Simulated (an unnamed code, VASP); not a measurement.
## CsBr in VASP and in the unnamed code

INCAR

```
PREC = Accurate ; ENCUT = 500
EDIFF = 1E-6 ; ISMEAR = -1
SIGMA = 0.1 ; LREAL = False
LASPH = True ; NELM = 120
ALGO = Normal ; ISIF = 2
LWAVE = False ; LCHARG = True
GGA = PE ; LELF = True
LVHAR = True ; NBANDS = 15
GGA_COMPAT = False
```

KPOINTS

```
Automatic mesh
0
Gamma
  7 7 7
```

File POSCAR:

```
CsBr
1.0
    0.0000000000      3.3131840000      3.3131840000
    3.3131840000      0.0000000000      3.3131840000
    3.3131840000      3.3131840000      0.0000000000
Cs Br
1 1
Direct
    0.0000000000      0.0000000000      0.0000000000
    0.5000000000      0.5000000000      0.5000000000
```

Input for the unnamed code:

```yaml
crystal:
  lattice:
    - [0.0, 3.313184, 3.313184]
    - [3.313184, 0.0, 3.313184]
    - [3.313184, 3.313184, 0.0]
  atoms:
    - { symbol: Cs, position: [0.0, 0.0, 0.0] }
    - { symbol: Br, position: [0.5, 0.5, 0.5] }
  symmetry: { tolerance: 0.0003 }
kpoints:
  mp_grid: { grid: [7, 7, 7], shift: [0, 0, 0] }
  band_path:
    path:
      - [0.0, 0.0, 0.0]
      - [0.5, 0.0, 0.5]
      - [0.625, 0.25, 0.625]
      - [0.375, 0.375, 0.75]
      - [0.0, 0.0, 0.0]
      - [0.5, 0.5, 0.5]
      - [0.5, 0.25, 0.75]
      - [0.5, 0.0, 0.5]
    npoints: 8
magnetization:
  spin_polarized: false
scf:
  occupations: { method: fermi_dirac }
  lower_state_search: "off"
  max_iter: 200
hamiltonian:
  pseudopotentials: { kind: paw }
  xc: pbe
basis:
  ecutwfc: 420
  fft_grid_basis: typed
output:
  forces: true
  stress: true
  eigenvalues: true
  bader: true
  populations: true
  elf: true
  write_potential: true
  volumetric_format: npy
  dos:
    e_range: [-12, 8]
    de: 0.05
    projected: { site_lists: { Br: [Br], Cs: [Cs] } }
checkpoint:
  read: saved_state
```

Alike in both runs: task single point; functional PBE; k mesh 7 × 7 × 7; no spin polarisation.

|  | VASP | unnamed code |
| --- | --- | --- |
| version | VASP 6.6.1 | unnamed code |
| potentials or method | VASP PAW PBE potentials, release 64 (Cs_sv, Br), cutoff 500 eV | PAW plane waves |
| occupations | fermi-dirac, width 0.1 eV | fermi-dirac |
| valence electrons in the cell | 16 | 16 |

|  | VASP | unnamed code | unnamed code less VASP |
| --- | --- | --- | --- |
| gap on the k mesh at the Fermi level (eV) | 4.49 | 4.50 | +0.008 |
| pressure (GPa) | 8.0 | 7.9 | -0.12 |

Spin-orbit coupling is off throughout.
